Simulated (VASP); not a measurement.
# CuO (rocksalt type) (Fm-3m) in VASP: a series of runs

Runs on CuO (rocksalt type). Level: PBE. Tasks: single point.

All numbers are computed with VASP 6.6.1; they aren't measurements. Logs are shortened: lines on timing, memory, paths and dates and some standing lists are left out, and cuts for length are marked.

### Step 1. The cell of the first run

Symmetry: Fm-3m, No. 225, cubic system. Conventional cell: a = 4.173 Å, b = 4.173 Å, c = 4.173 Å, α = 90.00°, β = 90.00°, γ = 90.00°. Within 2.8 Å of Cu (site symmetry m-3m) lie 6 O at 2.09 Å. Within 2.8 Å of O (site symmetry m-3m) lie 6 Cu at 2.09 Å.

### Step 2. Single point, PBE (volume scaled by 0.95)

INCAR

```
SYSTEM = CuO
ALGO = Normal ; EDIFF = 1E-6
ENCUT = 520 ; GGA = PE
ISIF = 2 ; ISMEAR = -1
LASPH = .TRUE. ; LCHARG = .TRUE.
LELF = .TRUE. ; LREAL = .FALSE.
LVHAR = .TRUE. ; LWAVE = .FALSE.
NBANDS = 16 ; NELM = 60
PREC = Accurate ; SIGMA = 0.08
```

KPOINTS

```
k-points
0
G
  16 16 16
  0 0 0
```

POSCAR

```
CuO
1.0
    0.0000000000      2.0865528865      2.0865528865
    2.0865528865      0.0000000000      2.0865528865
    2.0865528865      2.0865528865      0.0000000000
Cu O
1 1
Direct
    0.0000000000      0.0000000000      0.0000000000
    0.5000000000      0.5000000000      0.5000000000
```

Potentials or basis: VASP PAW PBE potentials, release 64 (Cu, O).

Started as:

```sh
cat potpaw_PBE.64/Cu/POTCAR potpaw_PBE.64/O/POTCAR > POTCAR
mpirun -np 1 vasp_std > vasp.out
```

OUTCAR:

```text
SYSTEM = CuO
   EDIFF = 1E-6
   ENCUT = 520
   GGA = PE
   ISIF = 2
   ISMEAR = -1
   LASPH = .TRUE.
   LREAL = .FALSE.
   NELM = 60
   PREC = Accurate

 ion  position               nearest neighbor table
   1  0.000  0.000  0.000-   2 2.09   2 2.09   2 2.09   2 2.09   2 2.09   2 2.09
   2  0.500  0.500  0.500-   1 2.09   1 2.09   1 2.09   1 2.09   1 2.09   1 2.09

  LATTYP: Found a face centered cubic cell.
 ALAT       =     4.1731057730

  Lattice vectors:

 A1 = (   0.0000000000,   2.0865528865,   2.0865528865)
 A2 = (   2.0865528865,   0.0000000000,   2.0865528865)
 A3 = (   2.0865528865,   2.0865528865,   0.0000000000)

Analysis of symmetry for initial positions (statically):
=====================================================================
 Subroutine PRICEL returns:
 Original cell was already a primitive cell.

 Routine SETGRP: Setting up the symmetry group for a
 face centered cubic supercell.

 Subroutine GETGRP returns: Found 48 space group operations
 (whereof 48 operations were pure point group operations)
 out of a pool of 48 trial point group operations.

The static configuration has the point symmetry O_h .

Analysis of symmetry for dynamics (positions and initial velocities):
=====================================================================
 Subroutine PRICEL returns:
 Original cell was already a primitive cell.

 Routine SETGRP: Setting up the symmetry group for a
 face centered cubic supercell.

 Subroutine GETGRP returns: Found 48 space group operations
 (whereof 48 operations were pure point group operations)
 out of a pool of 48 trial point group operations.

The dynamic configuration has the point symmetry O_h .

 Subroutine INISYM returns: Found 48 space group operations
 (whereof 48 operations are pure point group operations),
 and found     1 'primitive' translations

----------------------------------------------------------------------------------------

                                     Primitive cell

  volume of cell :      18.1685

  direct lattice vectors                    reciprocal lattice vectors
     0.000000000  2.086552886  2.086552886    -0.239629680  0.239629680  0.239629680
     2.086552886  0.000000000  2.086552886     0.239629680 -0.239629680  0.239629680
     2.086552886  2.086552886  0.000000000     0.239629680  0.239629680 -0.239629680

  length of vectors
     2.950831391  2.950831391  2.950831391     0.415050780  0.415050780  0.415050780

  position of ions in fractional coordinates (direct lattice)
     0.000000000  0.000000000  0.000000000
     0.500000000  0.500000000  0.500000000

  ion indices of the primitive-cell ions
   primitive index   ion index
                 1           1
                 2           2

----------------------------------------------------------------------------------------

 KPOINTS: k-points

Automatic generation of k-mesh.
 Grid dimensions read from file:
 generate k-points for:   16   16   16

 Generating k-lattice:

  Cartesian coordinates                     Fractional coordinates (reciprocal lattice)
    -0.014976855  0.014976855  0.014976855     0.062500000  0.000000000  0.000000000
     0.014976855 -0.014976855  0.014976855     0.000000000  0.062500000  0.000000000
     0.014976855  0.014976855 -0.014976855     0.000000000  0.000000000  0.062500000

  Length of vectors
     0.025940674  0.025940674  0.025940674

  Shift w.r.t. Gamma in fractional coordinates (k-lattice)
     0.000000000  0.000000000  0.000000000

 Subroutine IBZKPT returns following result:
 ===========================================

 Found    145 irreducible k-points:

 Following reciprocal coordinates:
            Coordinates               Weight
  0.000000  0.000000  0.000000      1.000000
  0.062500  0.000000  0.000000      8.000000
  0.125000  0.000000  0.000000      8.000000
  0.187500  0.000000  0.000000      8.000000
  0.250000  0.000000  0.000000      8.000000
  0.312500  0.000000  0.000000      8.000000
[... 16 lines left out ...]
 -0.125000  0.062500  0.000000     24.000000
 -0.062500  0.062500  0.000000     12.000000
 [... further k-points ...]
   k-points           NKPTS =    145   k-points in BZ     NKDIM =    145   number of bands    NBANDS=     16
   number of dos      NEDOS =    301   number of ions     NIONS =      2
   total plane-waves  NPLWV =  13824
   dimension x,y,z NGX =    24 NGY =   24 NGZ =   24
   dimension x,y,z NGXF=    48 NGYF=   48 NGZF=   48
   ions per type =               1   1
   NGX,Y,Z   is equivalent  to a cutoff of  13.52, 13.52, 13.52 a.u.
   NGXF,Y,Z  is equivalent  to a cutoff of  27.04, 27.04, 27.04 a.u.
 SYSTEM =  CuO
   PREC   = accura    normal or accurate (medium, high low for compatibility)
   ISTART =      0    job   : 0-new  1-cont  2-samecut
   ICHARG =      2    charge: 1-file 2-atom 10-const
   ISPIN  =      1    spin polarized calculation?
   LNONCOLLINEAR =      F non collinear calculations
   LSORBIT =      F    spin-orbit coupling
   LASPH  =      T    aspherical Exc in radial PAW
   ENCUT  =  520.0 eV  38.22 Ry    6.18 a.u.   5.49  5.49  5.49*2*pi/ulx,y,z
   NELM   =     60;   NELMIN=  2; NELMDL= -5     # of ELM steps
   EDIFF  = 0.1E-05   stopping-criterion for ELM
   LREAL  =      F    real-space projection
   EDIFFG = 0.1E-04   stopping-criterion for IOM
   NSW    =      0    number of steps for IOM
   IBRION =     -1    ionic relax: 0-MD 1-quasi-New 2-CG
   NFREE  =      0    steps in history (QN), initial steepest desc. (CG)
   ISIF   =      2    stress and relaxation
   ISYM   =      2    0-nonsym 1-usesym 2-fastsym
   POTIM  = 0.5000    time-step for ionic-motion
   TEBEG  =    0.0;   TEEND  =   0.0 temperature during run
   PSTRESS=    0.0 pullay stress
   NELECT =      17.0000    total number of electrons
   NUPDOWN=      -1.0000    fix difference up-down
   EMIN   =  10.00;   EMAX   =-10.00  energy-range for DOS
   EFERMI =   0.00;   METHOD = LEGACY
   ISMEAR =    -1;   SIGMA  =   0.08  broadening in eV -4-tet -1-fermi 0-gaus
   EFERMI_NEDOS =   21; number of points for ismear=-14 and -15
   IALGO  =     38    algorithm
   IMIX   =      4    mixing-type and parameters
     AMIX     =   0.40;   BMIX     =  1.00
     AMIX_MAG =   1.60;   BMIX_MAG =  1.00
  volume/ion in A,a.u.               =       9.08        61.30
  Fermi-wavevector in a.u.,A,eV,Ry     =   1.601223  3.025872 34.884170  2.563914
  Thomas-Fermi vector in A             =   2.698235
   LORBIT       =      0    0 simple, 1 ext, 2 COOP (PROOUT), +10 PAW based schemes
   GGA     = PE    functional components
   LHFCALC =     F    Hartree Fock is set to
   AEXX    =    0.0000 exact exchange contribution
   IVDW    =     0    specifies the selected vdW correction
   LEPSILON=     F    determine dielectric tensor
   LRPA    =     F    only Hartree local field effects (RPA)
 non-spin polarized calculation
  energy-cutoff  :      520.00
  volume of cell :       18.17
 maximum number of plane-waves:       531
 NGX is ok and might be reduce to    24
   NGX = 11   NGY = 11   NGZ = 11

 number of electron      16.9999988 magnetization

 Free energy of the ion-electron system (eV)
  ---------------------------------------------------
  ext. energy  EPLUGINS =         0.00000000
  ---------------------------------------------------
  free energy    TOTEN  =        -9.51772606 eV

  energy without entropy =       -9.48871688  energy(sigma->0) =       -9.50322147

 E-fermi :   6.8305     XC(G=0): -12.6751

 val. band max:        6.8118379733   @ k =  -0.4375   0.2500   0.0625
 cond. band min:       6.8347533893   @ k =   0.5000   0.1875   0.0000
 fundamental gap:      0.0229154160
 Fermi energy:         6.8304893942

 k-point     1 :       0.0000    0.0000    0.0000
  band No.  band energies     occupation
      1     -13.1425      2.00000
      2       4.2116      2.00000
      3       4.2116      2.00000
      4       4.2116      2.00000
      5       4.2885      2.00000
      6       4.2885      2.00000
[... 8 lines left out ...]
     15      28.7278      0.00000
     16      28.7278      0.00000

 k-point     2 :       0.0625    0.0000    0.0000
  band No.  band energies     occupation
      1     -13.0970      2.00000
      2       3.7019      2.00000
      3       3.7941      2.00000
      4       3.7941      2.00000
      5       4.2681      2.00000
      6       4.2681      2.00000
[... 8 lines left out ...]
     15      28.4313      0.00000
     16      28.4314      0.00000

 k-point     3 :       0.1250    0.0000    0.0000
  band No.  band energies     occupation
      1     -12.9649      2.00000
      2       2.8761      2.00000
      3       3.2677      2.00000
      4       3.2677      2.00000
      5       4.3338      2.00000
      6       4.3338      2.00000
[... 8 lines left out ...]
     15      28.1781      0.00000
     16      28.1781      0.00000

 k-point     4 :       0.1875    0.0000    0.0000
  band No.  band energies     occupation
      1     -12.7589      2.00000
      2       1.9338      2.00000
      3       2.7881      2.00000
      4       2.7881      2.00000
      5       4.4347      2.00000
      6       4.4347      2.00000
[... 8 lines left out ...]
     15      28.4274      0.00000
     16      28.4274      0.00000

 k-point     5 :       0.2500    0.0000    0.0000
  band No.  band energies     occupation
      1     -12.5017      2.00000
      2       1.0025      2.00000
      3       2.3741      2.00000
      4       2.3741      2.00000
      5       4.5563      2.00000
      6       4.5563      2.00000
[... 8 lines left out ...]
     15      29.0650      0.00000
     16      29.0650      0.00000

 k-point     6 :       0.3125    0.0000    0.0000
  band No.  band energies     occupation
      1     -12.2258      2.00000
      2       0.1689      2.00000
      3       2.0390      2.00000
      4       2.0390      2.00000
      5       4.6806      2.00000
      6       4.6806      2.00000
[... 8 lines left out ...]
     15      29.9649      0.00000
     16      29.9649      0.00000

 k-point     7 :       0.3750    0.0000    0.0000
  band No.  band energies     occupation
      1     -11.9742      2.00000
      2      -0.4956      2.00000
      3       1.7927      2.00000
      4       1.7927      2.00000
      5       4.7882      2.00000
      6       4.7882      2.00000
[... 8 lines left out ...]
     15      31.0353      0.00000
     16      31.0353      0.00000

 k-point     8 :       0.4375    0.0000    0.0000
  band No.  band energies     occupation
      1     -11.7954      2.00000
      2      -0.9272      2.00000
      3       1.6421      2.00000
      4       1.6421      2.00000
      5       4.8613      2.00000
      6       4.8613      2.00000
[... 8 lines left out ...]
     15      32.1175      0.00000
     16      32.1175      0.00000

 k-point     9 :       0.5000    0.0000    0.0000
  band No.  band energies     occupation
      1     -11.7300      2.00000
      2      -1.0774      2.00000
      3       1.5914      2.00000
      4       1.5914      2.00000
      5       4.8872      2.00000
      6       4.8872      2.00000
[... 8 lines left out ...]
     15      32.6956      0.00000
     16      32.6956      0.00000
[... 172 lines left out ...]
 k-point    19 :      -0.3750    0.0625    0.0000
  band No.  band energies     occupation
      1     -11.8891      2.00000
      2      -0.6217      2.00000
      3       1.6982      2.00000
      4       1.7520      2.00000
      5       4.7810      2.00000
      6       4.8385      2.00000
[... 8 lines left out ...]
     15      30.5811      0.00000
     16      31.8049      0.00000

 k-point    20 :      -0.3125    0.0625    0.0000
  band No.  band energies     occupation
      1     -12.1160      2.00000
      2      -0.0586      2.00000
      3       1.8804      2.00000
      4       1.9979      2.00000
      5       4.6691      2.00000
      6       4.7568      2.00000
[... 8 lines left out ...]
     15      29.3677      0.00000
     16      31.1730      0.00000

 k-point    21 :      -0.2500    0.0625    0.0000
  band No.  band energies     occupation
      1     -12.3830      2.00000
      2       0.6787      2.00000
      3       2.1511      2.00000
      4       2.3386      2.00000
      5       4.5420      2.00000
      6       4.6533      2.00000
[... 8 lines left out ...]
     15      28.3012      0.00000
     16      30.4259      0.00000

 k-point    22 :      -0.1875    0.0625    0.0000
  band No.  band energies     occupation
      1     -12.6454      2.00000
      2       1.5148      2.00000
      3       2.5005      2.00000
      4       2.7623      2.00000
      5       4.4184      2.00000
      6       4.5524      2.00000
[... 8 lines left out ...]
     15      27.7594      0.00000
     16      29.8067      0.00000

 k-point    23 :      -0.1250    0.0625    0.0000
  band No.  band energies     occupation
      1     -12.8672      2.00000
      2       2.3643      2.00000
      3       2.9147      2.00000
      4       3.2355      2.00000
      5       4.3160      2.00000
      6       4.4694      2.00000
[... 8 lines left out ...]
     15      27.6086      0.00000
     16      29.3772      0.00000

 k-point    24 :      -0.0625    0.0625    0.0000
  band No.  band energies     occupation
      1     -13.0230      2.00000
      2       3.1374      2.00000
      3       3.3707      2.00000
      4       3.6507      2.00000
      5       4.2510      2.00000
      6       4.3977      2.00000
[... 8 lines left out ...]
     15      27.2188      0.00000
     16      29.0495      0.00000

 [... further k-points ...]
[... 5 lines left out ...]
  --------------------------------------------------------------------------------------
  -------------------------------------------------------------------------------------
  Total        1.1984915      1.1984915      1.1984915     -0.0000000     -0.0000000      0.0000000
  in kB      105.6884065    105.6884065    105.6884065     -0.0000000     -0.0000000      0.0000000
  external PRESSURE =     105.6884065 kB  Pullay stress =       0.0000000 kB

 VOLUME and BASIS-vectors are now :
 -----------------------------------------------------------------------------
  energy-cutoff  :      520.00
  volume of cell :       18.17
      direct lattice vectors                 reciprocal lattice vectors
     0.000000000  2.086552886  2.086552886    -0.239629680  0.239629680  0.239629680
     2.086552886  0.000000000  2.086552886     0.239629680 -0.239629680  0.239629680
     2.086552886  2.086552886  0.000000000     0.239629680  0.239629680 -0.239629680

 POSITION                                       TOTAL-FORCE (eV/Angst)
 -----------------------------------------------------------------------------------
      0.00000      0.00000      0.00000         0.000000      0.000000      0.000000
      2.08655      2.08655      2.08655         0.000000      0.000000     -0.000000
 -----------------------------------------------------------------------------------
    total drift:                                0.000000     -0.000000     -0.000000

  FREE ENERGIE OF THE ION-ELECTRON SYSTEM (eV)
  ---------------------------------------------------
  free  energy   TOTEN  =        -9.5177260596 eV

  energy  without entropy=       -9.4887168824  energy(sigma->0) =       -9.50322147
```

Run time: 58 s. Hardware: 1 thread of Intel Xeon 8259CL, shared host; peak memory 0.17 GiB.

Results:

- Free energy: -9.5177 eV
- Pressure: 10.6 GPa

Caveat: an odd number of electrons without spin polarisation forces a metal; a magnetic or distorted state may lie lower; semilocal functionals often make such compounds metallic where correlation or magnetic order opens a gap, which also shifts bond lengths.

### Step 3. Single point, PBE (volume scaled by 0.975)

INCAR

```
SYSTEM = CuO
PREC     = Accurate       ! precision mode
ENCUT    = 520            ! plane-wave cutoff, eV
EDIFF    = 1E-6           ! SCF threshold, eV
ISMEAR   = -1             ! smearing method
SIGMA    = 0.08           ! smearing width, eV
LREAL    = .False.        ! projectors in reciprocal space
LASPH    = .True.         ! aspherical terms in the spheres
NELM     = 100            ! most SCF steps
ALGO     = Normal         ! electronic algorithm
ISIF     = 2              ! what is computed and relaxed
LWAVE    = .False.        ! write WAVECAR
LCHARG   = .False.        ! write CHGCAR
GGA      = PE             ! functional
NBANDS   = 16             ! bands
```

KPOINTS

```
regular mesh
0
Gamma
  16 16 16
  0 0 0
```

POSCAR

```
CuO
1.0
    0.0000000000      2.1046977354      2.1046977354
    2.1046977354      0.0000000000      2.1046977354
    2.1046977354      2.1046977354      0.0000000000
Cu O
1 1
Direct
    0.0000000000      0.0000000000      0.0000000000
    0.5000000000      0.5000000000      0.5000000000
```

Potentials or basis: VASP PAW PBE potentials, release 64 (Cu, O).

Started as:

```sh
cat potpaw_PBE.64/Cu/POTCAR potpaw_PBE.64/O/POTCAR > POTCAR
mpirun -np 1 vasp_std > vasp.out
```

It took 65 s on 1 thread of Intel Xeon 8259CL, shared host; peak memory 0.17 GiB.

It converged, with:

```
Free energy : -9.5417 eV
Pressure    : 5.0 GPa
```

Levels at points of the mesh, in eV from the Fermi level:
```
           k point  band 7  band 8  band 9  band 10  band 11  band 12
(0.00, 0.00, 0.00)   -2.43   -2.26   -2.26     1.51    18.23    18.78
(0.50, 0.00, 0.00)   -1.44    0.75    0.75     5.76     9.77    13.86
(0.50, 0.50, 0.00)   -1.69   -1.69   -1.49     5.73    10.71    12.13
```

Caveat: an odd number of electrons without spin polarisation forces a metal; a magnetic or distorted state may lie lower; semilocal functionals often make such compounds metallic where correlation or magnetic order opens a gap, which also shifts bond lengths.
